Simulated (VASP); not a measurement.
# Sc (Fm-3m) in VASP: further runs

Sc is run at these levels: PBE; tasks: single point.

All numbers are computed with VASP 6.6.1; they aren't measurements. Logs are shortened: lines on timing, memory, paths and dates and some standing lists are left out, and cuts for length are marked.

### Step 1. The cell of the first run

The structure is cubic, space group Fm-3m (No. 225). Conventional cell: a = 4.665 Å, b = 4.665 Å, c = 4.665 Å, α = 90.00°, β = 90.00°, γ = 90.00°. Within 4.3 Å of Sc (site symmetry m-3m) lie 12 Sc at 3.30 Å.

This isn't the form of Sc at room conditions, which is hcp.

### Step 2. Single point, PBE (25.38 Å³/atom)

Input file INCAR:

```
SYSTEM = Sc
  PREC = Accurate
  ENCUT = 520
  EDIFF = 1E-7
  ISMEAR = -1
  SIGMA = 0.03
  LREAL = .FALSE.
  LASPH = .TRUE.
  NELM = 100
  ALGO = Normal
  ISIF = 2
  LWAVE = .FALSE.
  LCHARG = .FALSE.
  GGA = PE
  NBANDS = 12
```

Input file KPOINTS:

```
regular mesh
0
G
  13 13 13
  0 0 0
```

Input file POSCAR:

```
Sc
1.0
    0.0000000000      2.3325880836      2.3325880836
    2.3325880836      0.0000000000      2.3325880836
    2.3325880836      2.3325880836      0.0000000000
Sc
1
Direct
    0.0000000000      0.0000000000      0.0000000000
```

Potentials or basis: VASP PAW PBE potentials, release 64 (Sc_sv).

The run is started by

```
$ cat potpaw_PBE.64/Sc_sv/POTCAR > POTCAR
$ mpirun -np 1 vasp_std > vasp.out
```

OUTCAR:

```text
SYSTEM = Sc
   PREC = Accurate
   ENCUT = 520
   EDIFF = 1E-7
   ISMEAR = -1
   LREAL = .FALSE.
   LASPH = .TRUE.
   NELM = 100
   ISIF = 2
   GGA = PE

 ion  position               nearest neighbor table
   1  0.000  0.000  0.000-

  LATTYP: Found a face centered cubic cell.
 ALAT       =     4.6651761672

  Lattice vectors:

 A1 = (   0.0000000000,   2.3325880836,   2.3325880836)
 A2 = (   2.3325880836,   0.0000000000,   2.3325880836)
 A3 = (   2.3325880836,   2.3325880836,   0.0000000000)

Analysis of symmetry for initial positions (statically):
=====================================================================
 Subroutine PRICEL returns:
 Original cell was already a primitive cell.

 Routine SETGRP: Setting up the symmetry group for a
 face centered cubic supercell.

 Subroutine GETGRP returns: Found 48 space group operations
 (whereof 48 operations were pure point group operations)
 out of a pool of 48 trial point group operations.

The static configuration has the point symmetry O_h .

Analysis of symmetry for dynamics (positions and initial velocities):
=====================================================================
 Subroutine PRICEL returns:
 Original cell was already a primitive cell.

 Routine SETGRP: Setting up the symmetry group for a
 face centered cubic supercell.

 Subroutine GETGRP returns: Found 48 space group operations
 (whereof 48 operations were pure point group operations)
 out of a pool of 48 trial point group operations.

The dynamic configuration has the point symmetry O_h .

 Subroutine INISYM returns: Found 48 space group operations
 (whereof 48 operations are pure point group operations),
 and found     1 'primitive' translations

----------------------------------------------------------------------------------------

                                     Primitive cell

  volume of cell :      25.3831

  direct lattice vectors                    reciprocal lattice vectors
     0.000000000  2.332588084  2.332588084    -0.214354177  0.214354177  0.214354177
     2.332588084  0.000000000  2.332588084     0.214354177 -0.214354177  0.214354177
     2.332588084  2.332588084  0.000000000     0.214354177  0.214354177 -0.214354177

  length of vectors
     3.298777703  3.298777703  3.298777703     0.371272326  0.371272326  0.371272326

  position of ions in fractional coordinates (direct lattice)
     0.000000000  0.000000000  0.000000000

  ion indices of the primitive-cell ions
   primitive index   ion index
                 1           1

----------------------------------------------------------------------------------------

 KPOINTS: regular mesh

Automatic generation of k-mesh.
 Grid dimensions read from file:
 generate k-points for:   13   13   13

 Generating k-lattice:

  Cartesian coordinates                     Fractional coordinates (reciprocal lattice)
    -0.016488783  0.016488783  0.016488783     0.076923077  0.000000000  0.000000000
     0.016488783 -0.016488783  0.016488783     0.000000000  0.076923077  0.000000000
     0.016488783  0.016488783 -0.016488783     0.000000000  0.000000000  0.076923077

  Length of vectors
     0.028559410  0.028559410  0.028559410

  Shift w.r.t. Gamma in fractional coordinates (k-lattice)
     0.000000000  0.000000000  0.000000000

 Subroutine IBZKPT returns following result:
 ===========================================

 Found     84 irreducible k-points:

 Following reciprocal coordinates:
            Coordinates               Weight
  0.000000  0.000000  0.000000      1.000000
  0.076923  0.000000  0.000000      8.000000
  0.153846  0.000000  0.000000      8.000000
  0.230769  0.000000  0.000000      8.000000
  0.307692  0.000000  0.000000      8.000000
  0.384615  0.000000  0.000000      8.000000
[... 16 lines left out ...]
  0.384615  0.153846  0.000000     24.000000
  0.461538  0.153846  0.000000     24.000000
 [... further k-points ...]
   k-points           NKPTS =     84   k-points in BZ     NKDIM =     84   number of bands    NBANDS=     12
   number of dos      NEDOS =    301   number of ions     NIONS =      1
   total plane-waves  NPLWV =  21952
   dimension x,y,z NGX =    28 NGY =   28 NGZ =   28
   dimension x,y,z NGXF=    56 NGYF=   56 NGZF=   56
   ions per type =               1
   NGX,Y,Z   is equivalent  to a cutoff of  14.11, 14.11, 14.11 a.u.
   NGXF,Y,Z  is equivalent  to a cutoff of  28.22, 28.22, 28.22 a.u.
 SYSTEM =  Sc
   PREC   = accura    normal or accurate (medium, high low for compatibility)
   ISTART =      0    job   : 0-new  1-cont  2-samecut
   ICHARG =      2    charge: 1-file 2-atom 10-const
   ISPIN  =      1    spin polarized calculation?
   LNONCOLLINEAR =      F non collinear calculations
   LSORBIT =      F    spin-orbit coupling
   LASPH  =      T    aspherical Exc in radial PAW
   ENCUT  =  520.0 eV  38.22 Ry    6.18 a.u.   6.13  6.13  6.13*2*pi/ulx,y,z
   NELM   =    100;   NELMIN=  2; NELMDL= -5     # of ELM steps
   EDIFF  = 0.1E-06   stopping-criterion for ELM
   LREAL  =      F    real-space projection
   EDIFFG = 0.1E-05   stopping-criterion for IOM
   NSW    =      0    number of steps for IOM
   IBRION =     -1    ionic relax: 0-MD 1-quasi-New 2-CG
   NFREE  =      0    steps in history (QN), initial steepest desc. (CG)
   ISIF   =      2    stress and relaxation
   ISYM   =      2    0-nonsym 1-usesym 2-fastsym
   POTIM  = 0.5000    time-step for ionic-motion
   TEBEG  =    0.0;   TEEND  =   0.0 temperature during run
   PSTRESS=    0.0 pullay stress
   NELECT =      11.0000    total number of electrons
   NUPDOWN=      -1.0000    fix difference up-down
   EMIN   =  10.00;   EMAX   =-10.00  energy-range for DOS
   EFERMI =   0.00;   METHOD = LEGACY
   ISMEAR =    -1;   SIGMA  =   0.03  broadening in eV -4-tet -1-fermi 0-gaus
   EFERMI_NEDOS =   21; number of points for ismear=-14 and -15
   IALGO  =     38    algorithm
   IMIX   =      4    mixing-type and parameters
     AMIX     =   0.40;   BMIX     =  1.00
     AMIX_MAG =   1.60;   BMIX_MAG =  1.00
  volume/ion in A,a.u.               =      25.38       171.29
  Fermi-wavevector in a.u.,A,eV,Ry     =   1.238866  2.341117 20.882072  1.534789
  Thomas-Fermi vector in A             =   2.373373
   LORBIT       =      0    0 simple, 1 ext, 2 COOP (PROOUT), +10 PAW based schemes
   GGA     = PE    functional components
   LHFCALC =     F    Hartree Fock is set to
   AEXX    =    0.0000 exact exchange contribution
   IVDW    =     0    specifies the selected vdW correction
   LEPSILON=     F    determine dielectric tensor
   LRPA    =     F    only Hartree local field effects (RPA)
 non-spin polarized calculation
  energy-cutoff  :      520.00
  volume of cell :       25.38
 maximum number of plane-waves:       701
 NGX is ok and might be reduce to    28
   NGX = 13   NGY = 13   NGZ = 13

 number of electron      11.0000000 magnetization

 Free energy of the ion-electron system (eV)
  ---------------------------------------------------
  ext. energy  EPLUGINS =         0.00000000
  ---------------------------------------------------
  free energy    TOTEN  =        -6.20086674 eV

  energy without entropy =       -6.19445266  energy(sigma->0) =       -6.19765970

 E-fermi :   3.5679     XC(G=0):  -9.7592

 val. band max:        3.5563593566   @ k =   0.3077   0.3077   0.0000
 cond. band min:       3.5803583283   @ k =  -0.3846   0.1538   0.0000
 fundamental gap:      0.0239989717
 Fermi energy:         3.5679439432

 k-point     1 :       0.0000    0.0000    0.0000
  band No.  band energies     occupation
      1     -45.9510      2.00000
      2     -24.3828      2.00000
      3     -24.3828      2.00000
      4     -24.3828      2.00000
      5      -1.5643      2.00000
      6       5.1056      0.00000
      7       5.1056      0.00000
      8       5.1056      0.00000
      9       6.4273      0.00000
     10       6.4273      0.00000
     11      15.9122      0.00000
     12      19.1832      0.00000

 k-point     2 :       0.0769    0.0000    0.0000
  band No.  band energies     occupation
      1     -45.9480      2.00000
      2     -24.4038      2.00000
      3     -24.3855      2.00000
      4     -24.3855      2.00000
      5      -1.4184      2.00000
      6       4.9994      0.00000
      7       5.1586      0.00000
      8       5.1586      0.00000
      9       6.3911      0.00000
     10       6.3911      0.00000
     11      16.0230      0.00000
     12      18.0416      0.00000

 k-point     3 :       0.1538    0.0000    0.0000
  band No.  band energies     occupation
      1     -45.9398      2.00000
      2     -24.4614      2.00000
      3     -24.3930      2.00000
      4     -24.3930      2.00000
      5      -0.9946      2.00000
      6       4.7238      0.00000
      7       5.2733      0.00000
      8       5.2733      0.00000
      9       6.3375      0.00000
     10       6.3375      0.00000
     11      15.7207      0.00000
     12      16.7688      0.00000

 k-point     4 :       0.2308    0.0000    0.0000
  band No.  band energies     occupation
      1     -45.9282      2.00000
      2     -24.5417      2.00000
      3     -24.4037      2.00000
      4     -24.4037      2.00000
      5      -0.3375      2.00000
      6       4.3761      0.00000
      7       5.3166      0.00000
      8       5.3166      0.00000
      9       6.4190      0.00000
     10       6.4190      0.00000
     11      14.0992      0.00000
     12      16.5554      0.00000

 k-point     5 :       0.3077    0.0000    0.0000
  band No.  band energies     occupation
      1     -45.9159      2.00000
      2     -24.6258      2.00000
      3     -24.4148      2.00000
      4     -24.4148      2.00000
      5       0.4653      2.00000
      6       4.0547      0.00000
      7       5.2241      0.00000
      8       5.2241      0.00000
      9       6.6981      0.00000
     10       6.6981      0.00000
     11      12.4309      0.00000
     12      16.1103      0.00000
[... 228 lines left out ...]
      1     -45.9274      2.00000
      2     -24.5109      2.00000
      3     -24.4237      2.00000
      4     -24.4211      2.00000
      5      -0.3271      2.00000
      6       4.2759      0.00000
      7       5.4010      0.00000
      8       5.5899      0.00000
      9       5.8605      0.00000
     10       6.6981      0.00000
     11      15.5732      0.00000
     12      16.7044      0.00000

 k-point    22 :       0.3077    0.1538    0.0000
  band No.  band energies     occupation
      1     -45.9165      2.00000
      2     -24.5796      2.00000
      3     -24.4362      2.00000
      4     -24.4344      2.00000
      5       0.3560      2.00000
      6       4.0021      0.00000
      7       5.0793      0.00000
      8       5.6252      0.00000
      9       6.2669      0.00000
     10       6.8969      0.00000
     11      13.7680      0.00000
     12      16.3721      0.00000

 k-point    23 :       0.3846    0.1538    0.0000
  band No.  band energies     occupation
      1     -45.9057      2.00000
      2     -24.6453      2.00000
      3     -24.4514      2.00000
      4     -24.4450      2.00000
      5       1.1454      2.00000
      6       3.7556      0.00384
      7       4.8118      0.00000
      8       5.5397      0.00000
      9       6.8038      0.00000
     10       7.1550      0.00000
     11      12.0457      0.00000
     12      15.8175      0.00000

 k-point    24 :       0.4615    0.1538    0.0000
  band No.  band energies     occupation
      1     -45.8978      2.00000
      2     -24.6928      2.00000
      3     -24.4685      2.00000
      4     -24.4482      2.00000
      5       1.8766      2.00000
      6       3.5444      1.37310
      7       4.6859      0.00000
      8       5.4238      0.00000
      9       7.3107      0.00000
     10       7.3852      0.00000
     11      10.6342      0.00000
     12      15.2825      0.00000

 [... further k-points ...]

------------------------ aborting loop because EDIFF is reached ----------------------------------------

  FORCE on cell =-STRESS in cart. coord.  units (eV):
  Direction    XX          YY          ZZ          XY          YZ          ZX
  --------------------------------------------------------------------------------------
  -------------------------------------------------------------------------------------
  Total       -0.2234732     -0.2234732     -0.2234732     -0.0000000     -0.0000000      0.0000000
  in kB      -14.1056118    -14.1056118    -14.1056118     -0.0000000     -0.0000000      0.0000000
  external PRESSURE =     -14.1056118 kB  Pullay stress =       0.0000000 kB

 VOLUME and BASIS-vectors are now :
 -----------------------------------------------------------------------------
  energy-cutoff  :      520.00
  volume of cell :       25.38
      direct lattice vectors                 reciprocal lattice vectors
     0.000000000  2.332588084  2.332588084    -0.214354177  0.214354177  0.214354177
     2.332588084  0.000000000  2.332588084     0.214354177 -0.214354177  0.214354177
     2.332588084  2.332588084  0.000000000     0.214354177  0.214354177 -0.214354177

 POSITION                                       TOTAL-FORCE (eV/Angst)
 -----------------------------------------------------------------------------------
      0.00000      0.00000      0.00000         0.000000      0.000000      0.000000
 -----------------------------------------------------------------------------------
    total drift:                               -0.000000     -0.000000     -0.000000

  FREE ENERGIE OF THE ION-ELECTRON SYSTEM (eV)
  ---------------------------------------------------
  free  energy   TOTEN  =        -6.2008667410 eV

  energy  without entropy=       -6.1944526646  energy(sigma->0) =       -6.19765970
```

Run time: 52 s. Hardware: 1 thread of Intel Xeon 8259CL, shared host; peak memory 0.17 GiB.

Results:

| Quantity | Value |
| --- | --- |
| Free energy | -6.2009 eV |
| Pressure | -1.4 GPa |
| Band gap on the k mesh | zero (an odd number of electrons rules out a gap without spin polarisation) |

### Step 3. Single point, PBE (26.12 Å³/atom)

This run uses another cell than the first one, of 26.12 Å³/atom.

Input file INCAR:

```
SYSTEM = Sc
PREC = Accurate
ENCUT = 520
EDIFF = 1E-7
ISMEAR = -1
SIGMA = 0.03
LREAL = .FALSE.
LASPH = .TRUE.
NELM = 80
ALGO = Normal
ISIF = 2
LWAVE = .FALSE.
LCHARG = .TRUE.
GGA = PE
LELF = .TRUE.
LVHAR = .TRUE.
NBANDS = 12
```

Input file KPOINTS:

```
Automatic mesh
0
G
  13 13 13
  0 0 0
```

Input file POSCAR:

```
Sc
1.0
    0.0000000000      2.3550181912      2.3550181912
    2.3550181912      0.0000000000      2.3550181912
    2.3550181912      2.3550181912      0.0000000000
Sc
1
Direct
    0.0000000000      0.0000000000      0.0000000000
```

Potentials or basis: VASP PAW PBE potentials, release 64 (Sc_sv).

The run is started by

```
$ cat potpaw_PBE.64/Sc_sv/POTCAR > POTCAR
$ mpirun -np 1 vasp_std > vasp.out
```

It took 46 s on 1 thread of Intel Xeon 8259CL, shared host; peak memory 0.17 GiB.

The run converged. Its results:

```yaml
Free_energy: -6.1916 eV
Pressure: -2.7 GPa
Band_gap_on_the_k_mesh: zero (an odd number of electrons rules out a gap without spin polarisation)
```

Levels at points of the mesh, in eV from the Fermi level:
```tsv
k point	band 3	band 4	band 5	band 6	band 7	band 8
(0.00, 0.00, 0.00)	-28.04	-28.04	-5.07	1.50	1.50	1.50
```
